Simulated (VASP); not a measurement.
K3Pd:

```
CELL_PARAMETERS angstrom
5.44501 0.00000 0.00000
0.00000 5.44501 0.00000
0.00000 0.00000 5.44501
ATOMIC_POSITIONS crystal
K 0.50000 0.50000 0.00000
K 0.50000 0.00000 0.50000
K 0.00000 0.50000 0.50000
Pd 0.00000 0.00000 0.00000
```

```yaml
Program: VASP 6.6.1
Task: relaxation of cell and atoms
Functional: LDA
Potentials_or_basis: VASP PAW LDA potentials, release 64 (K_sv, Pd)
Cutoff: 500 eV
k_mesh: 3 × 3 × 3
Occupations: fermi-dirac, width 0.1 eV
Spin: no spin polarisation
```

At the start: pressure -1.6 GPa; volume 40.36 Å³/atom.

Question: How do energy, volume and symmetry change on relaxing?

Answer: Over 6 steps the energy falls by 44.2 meV/atom and the volume is 32.95 Å³/atom (-18.4 %); space group Pm-3m (No. 221, to 0.1 Å) before and after.

Step by step:
| step | energy change (eV) | largest force (eV/Å) | pressure (GPa) | volume (Å³) |
| --- | --- | --- | --- | --- |
| 1 | 0.0000 | 0.0000 | -1.62 | 161.43 |
| 2 | -0.0853 | 0.0000 | -1.28 | 152.09 |
| 3 | -0.1674 | 0.0000 | -0.49 | 137.78 |
| 4 | -0.0244 | 0.0000 | 2.83 | 111.91 |
| 5 | -0.1764 | 0.0000 | -0.11 | 132.98 |
| 6 | -0.1768 | 0.0000 | 0.01 | 131.79 |

Final structure:
```cif
data_structure
_symmetry_space_group_name_H-M 'P 1'
_symmetry_Int_Tables_number 1
_cell_length_a 5.0890
_cell_length_b 5.0890
_cell_length_c 5.0890
_cell_angle_alpha 90.000
_cell_angle_beta 90.000
_cell_angle_gamma 90.000
_cell_volume 131.79
loop_
_atom_site_label
_atom_site_type_symbol
_atom_site_fract_x
_atom_site_fract_y
_atom_site_fract_z
_atom_site_occupancy
K1 K 0.50000 0.50000 0.00000 1
K2 K 0.50000 0.00000 0.50000 1
K3 K 0.00000 0.50000 0.50000 1
Pd1 Pd 0.00000 0.00000 0.00000 1
```

Caveat: the k points lie up to 0.41 Å⁻¹ apart in the final cell, too coarse for converged energies and pressures of a metal; the volume moved by over 15 % at a fixed basis, so the end points are rough.

The LDA cell relaxation behind this (4 atoms in its input) took 1.9 min on one MPI rank of Intel Xeon (Emerald Rapids). Launch command: `mpirun -np 1 vasp_std > vasp.out`. The host was shared with other jobs, which can slow a run.
